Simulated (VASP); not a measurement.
A run of VASP 6.6.1:

INCAR

```
PREC     = Accurate       # precision mode
ENCUT    = 600            # plane-wave cutoff, eV
EDIFF    = 1E-6           # SCF threshold, eV
ISMEAR   = 0              # smearing method
SIGMA    = 0.01           # smearing width, eV
LREAL    = F              # projectors in reciprocal space
LASPH    = T              # aspherical terms in the spheres
NELM     = 120            # most SCF steps
ALGO     = Normal         # electronic algorithm
ISIF     = 2              # what is computed and relaxed
LWAVE    = F              # write WAVECAR
LCHARG   = T              # write CHGCAR
GGA      = PE             # functional
LELF     = T              # ELF
LVHAR    = T            
NBANDS   = 11             # bands
GGA_COMPAT= F
```

KPOINTS

```
Automatic mesh
0
Gamma
  12 12 12
```

The input POSCAR:

```
C
1.0
    0.0000000000      1.7857313644      1.7857313644
    1.7857313644      0.0000000000      1.7857313644
    1.7857313644      1.7857313644      0.0000000000
C
2
Direct
    0.0000000000      0.0000000000      0.0000000000
    0.2500000000      0.2500000000      0.2500000000
```

Potentials or basis: VASP PAW PBE potentials, release 64 (C).

Run with:

```console
$ cat potpaw_PBE.64/C/POTCAR > POTCAR
$ mpirun -np 1 vasp_std > vasp.out
```

Hardware: 1 thread of Intel(R) Xeon(R) Platinum 8375C CPU @ 2.90GHz (Ice Lake), with other jobs on the host.

Question: How long does it take, and how much memory?

Answer: Run time: 5.6 s on 1 thread of Intel(R) Xeon(R) Platinum 8375C CPU @ 2.90GHz (Ice Lake), with other jobs on the host, peak memory 0.12 GiB. Counts: scf iterations 11, k points 72.
